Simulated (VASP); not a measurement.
# Cr (Im-3m) in VASP: single point with PBE

Aim: the single point of Cr with PBE.

All numbers are computed with VASP 6.6.1; they aren't measurements. Logs are shortened: lines on timing, memory, paths and dates and some standing lists are left out, and cuts for length are marked.

## 1. The cell of the first run

It takes space group Im-3m (No. 229, cubic). Conventional cell: a = 2.848 Å, b = 2.848 Å, c = 2.848 Å, α = 90.00°, β = 90.00°, γ = 90.00°. Within 3.3 Å of Cr (site symmetry m-3m) lie 14 Cr at 2.47 to 2.85 Å.

## 2. Single point, PBE, collinear spin, ferromagnetic start

INCAR

```
SYSTEM = Cr
PREC = Accurate
ENCUT = 500
EDIFF = 1E-6
ISMEAR = -1
SIGMA = 0.05
LREAL = .False.
LASPH = .True.
NELM = 200
ALGO = Normal
ISIF = 2
LWAVE = .False.
LCHARG = .False.
ISPIN = 2
MAGMOM = 2
LORBIT = 11
LMAXMIX = 4
GGA = PE
NBANDS = 16
GGA_COMPAT = .False.
```

KPOINTS

```
regular mesh
0
Gamma
  21 21 21
  0 0 0
```

POSCAR

```
Cr
1.0
   -1.4242209425      1.4242209425      1.4242209425
    1.4242209425     -1.4242209425      1.4242209425
    1.4242209425      1.4242209425     -1.4242209425
Cr
1
Direct
    0.0000000000      0.0000000000      0.0000000000
```

Potentials or basis: VASP PAW PBE potentials, release 64 (Cr_pv).

The run is started by

```bash
cat potpaw_PBE.64/Cr_pv/POTCAR > POTCAR
mpirun -np 1 vasp_std > vasp.out
```

OUTCAR:

```text
SYSTEM = Cr
   PREC = Accurate
   ENCUT = 500
   EDIFF = 1E-6
   ISMEAR = -1
   LREAL = .False.
   LASPH = .True.
   NELM = 200
   ISIF = 2
   ISPIN = 2
   LORBIT = 11
   GGA = PE

 ion  position               nearest neighbor table
   1  0.000  0.000  0.000-

  LATTYP: Found a body centered cubic cell.
 ALAT       =     2.8484418850

  Lattice vectors:

 A1 = (  -1.4242209425,   1.4242209425,   1.4242209425)
 A2 = (   1.4242209425,  -1.4242209425,   1.4242209425)
 A3 = (   1.4242209425,   1.4242209425,  -1.4242209425)

Analysis of symmetry for initial positions (statically):
=====================================================================
 Subroutine PRICEL returns:
 Original cell was already a primitive cell.

 Routine SETGRP: Setting up the symmetry group for a
 body centered cubic supercell.

 Subroutine GETGRP returns: Found 48 space group operations
 (whereof 48 operations were pure point group operations)
 out of a pool of 48 trial point group operations.

The static configuration has the point symmetry O_h .

Analysis of symmetry for dynamics (positions and initial velocities):
=====================================================================
 Subroutine PRICEL returns:
 Original cell was already a primitive cell.

 Routine SETGRP: Setting up the symmetry group for a
 body centered cubic supercell.

 Subroutine GETGRP returns: Found 48 space group operations
 (whereof 48 operations were pure point group operations)
 out of a pool of 48 trial point group operations.

The dynamic configuration has the point symmetry O_h .

Analysis of structural, dynamic, and magnetic symmetry:
=====================================================================
 Subroutine PRICEL returns:
 Original cell was already a primitive cell.

 Routine SETGRP: Setting up the symmetry group for a
 body centered cubic supercell.

 Subroutine GETGRP returns: Found 48 space group operations
 (whereof 48 operations were pure point group operations)
 out of a pool of 48 trial point group operations.

The overall configuration has the point symmetry O_h .

 Subroutine INISYM returns: Found 48 space group operations
 (whereof 48 operations are pure point group operations),
 and found     1 'primitive' translations

----------------------------------------------------------------------------------------

                                     Primitive cell

  volume of cell :      11.5556

  direct lattice vectors                    reciprocal lattice vectors
[... 97 lines left out ...]
   NUPDOWN=      -1.0000    fix difference up-down
   EMIN   =  10.00;   EMAX   =-10.00  energy-range for DOS
   EFERMI =   0.00;   METHOD = LEGACY
   ISMEAR =    -1;   SIGMA  =   0.05  broadening in eV -4-tet -1-fermi 0-gaus
   EFERMI_NEDOS =   21; number of points for ismear=-14 and -15
   IALGO  =     38    algorithm
   IMIX   =      4    mixing-type and parameters
     AMIX     =   0.40;   BMIX     =  1.00
     AMIX_MAG =   1.60;   BMIX_MAG =  1.00
  volume/ion in A,a.u.               =      11.56        77.98
  Fermi-wavevector in a.u.,A,eV,Ry     =   1.657822  3.132829 37.393893  2.748374
  Thomas-Fermi vector in A             =   2.745509
   LORBIT       =     11    0 simple, 1 ext, 2 COOP (PROOUT), +10 PAW based schemes
   GGA     = PE    functional components
   LHFCALC =     F    Hartree Fock is set to
   AEXX    =    0.0000 exact exchange contribution
   IVDW    =     0    specifies the selected vdW correction
   LEPSILON=     F    determine dielectric tensor
   LRPA    =     F    only Hartree local field effects (RPA)
 spin polarized calculation
  energy-cutoff  :      500.00
  volume of cell :       11.56
 maximum number of plane-waves:       321
 NGX is ok and might be reduce to    18

 number of electron      11.9999993 magnetization       0.0003933

 number of electron      11.9999993 magnetization      -0.0000069

 Free energy of the ion-electron system (eV)
  ---------------------------------------------------
  ext. energy  EPLUGINS =         0.00000000
  ---------------------------------------------------
  free energy    TOTEN  =        -9.51791716 eV

  energy without entropy =       -9.51151759  energy(sigma->0) =       -9.51471737

 E-fermi :  10.9819     XC(G=0): -13.6722

 val. band max:       10.9637867231   @ k =  -0.4286   0.4286   0.0476
 cond. band min:      10.9819536386   @ k =  -0.1905   0.2381   0.0952
 fundamental gap:      0.0181669156
 Fermi energy:        10.9819196423

 spin component 1

 k-point     1 :       0.0000    0.0000    0.0000
  band No.  band energies     occupation
      1     -31.7669      1.00000
      2     -31.7669      1.00000
      3     -31.7669      1.00000
      4       3.1110      1.00000
      5      10.0513      1.00000
      6      10.0513      1.00000
[... 435 lines left out ...]
      5       9.2918      1.00000
      6       9.5263      1.00000
[... 8 lines left out ...]
     15      39.9923      0.00000
     16      41.8353      0.00000

 [... further k-points ...]

 spin component 2

 k-point     1 :       0.0000    0.0000    0.0000
  band No.  band energies     occupation
      1     -31.7669      1.00000
      2     -31.7669      1.00000
      3     -31.7669      1.00000
      4       3.1110      1.00000
      5      10.0513      1.00000
      6      10.0513      1.00000
[... 435 lines left out ...]
      5       9.2918      1.00000
      6       9.5263      1.00000
[... 8 lines left out ...]
     15      39.9923      0.00000
     16      41.8353      0.00000

 [... further k-points ...]
[... 5 lines left out ...]
  --------------------------------------------------------------------------------------
  -------------------------------------------------------------------------------------
  Total       -0.0466851     -0.0466851     -0.0466851      0.0000000      0.0000000      0.0000000
  in kB       -6.4728640     -6.4728640     -6.4728640      0.0000000      0.0000000      0.0000000
  external PRESSURE =      -6.4728640 kB  Pullay stress =       0.0000000 kB

 VOLUME and BASIS-vectors are now :
 -----------------------------------------------------------------------------
  energy-cutoff  :      500.00
  volume of cell :       11.56
      direct lattice vectors                 reciprocal lattice vectors
    -1.424220943  1.424220943  1.424220943     0.000000000  0.351069125  0.351069125
     1.424220943 -1.424220943  1.424220943     0.351069125  0.000000000  0.351069125
     1.424220943  1.424220943 -1.424220943     0.351069125  0.351069125  0.000000000

 POSITION                                       TOTAL-FORCE (eV/Angst)
 -----------------------------------------------------------------------------------
      0.00000      0.00000      0.00000        -0.000000     -0.000000     -0.000000
 -----------------------------------------------------------------------------------
    total drift:                                0.000000     -0.000000      0.000000

  FREE ENERGIE OF THE ION-ELECTRON SYSTEM (eV)
  ---------------------------------------------------
  free  energy   TOTEN  =        -9.5179171561 eV

  energy  without entropy=       -9.5115175853  energy(sigma->0) =       -9.51471737

 total charge

# of ion       s       p       d       tot
------------------------------------------
    1        0.440   6.407   4.209  11.057

 magnetization (x)

# of ion       s       p       d       tot
------------------------------------------
    1       -0.000  -0.000  -0.000  -0.000
```

OSZICAR:

```text
N       E                     dE             d eps       ncg     rms          rms(c)
DAV:   1     0.777980850724E+02    0.77798E+02   -0.62720E+03 18968   0.875E+02
DAV:   2    -0.905569504635E+01   -0.86854E+02   -0.82693E+02 20000   0.242E+02
DAV:   3    -0.104975665611E+02   -0.14419E+01   -0.14390E+01 20760   0.343E+01
DAV:   4    -0.105024556521E+02   -0.48891E-02   -0.48890E-02 21488   0.199E+00
DAV:   5    -0.105024903543E+02   -0.34702E-04   -0.34704E-04 20808   0.150E-01    0.161E+01
DAV:   6    -0.950485918912E+01    0.99763E+00   -0.20720E+00 18744   0.262E+01    0.334E+00
DAV:   7    -0.952435806650E+01   -0.19499E-01   -0.83843E-02 19296   0.247E+00    0.178E+00
DAV:   8    -0.952122180993E+01    0.31363E-02   -0.36465E-03 21112   0.669E-01    0.898E-01
DAV:   9    -0.951777109818E+01    0.34507E-02   -0.13286E-03 20240   0.409E-01    0.205E-01
DAV:  10    -0.951791434277E+01   -0.14324E-03   -0.27959E-04 20112   0.154E-01    0.509E-02
DAV:  11    -0.951792183370E+01   -0.74909E-05   -0.85061E-06 21608   0.283E-02    0.217E-02
DAV:  12    -0.951791829027E+01    0.35434E-05   -0.88968E-07 16384   0.875E-03    0.550E-03
DAV:  13    -0.951791725716E+01    0.10331E-05   -0.38753E-07 10904   0.654E-03    0.149E-03
DAV:  14    -0.951791715605E+01    0.10110E-06   -0.36346E-08  9264   0.210E-03
   1 F= -.95179172E+01 E0= -.95147174E+01  d E =-.639957E-02  mag=     0.0000
```

Run time: 93 s. Hardware: 1 thread of Intel Xeon (Emerald Rapids), shared host; peak memory 0.19 GiB.

Results:

| Item | Value |
| --- | --- |
| Free energy | -9.5179 eV |
| Pressure | -0.6 GPa |
| Band gap on the k mesh | zero (filled and empty bands overlap) |
| Net moment | 0.00 μB per cell |
| Valence electrons inside the program's atomic spheres | Cr 11.06 |

Caveat: the moments typed at the start vanished in this run.
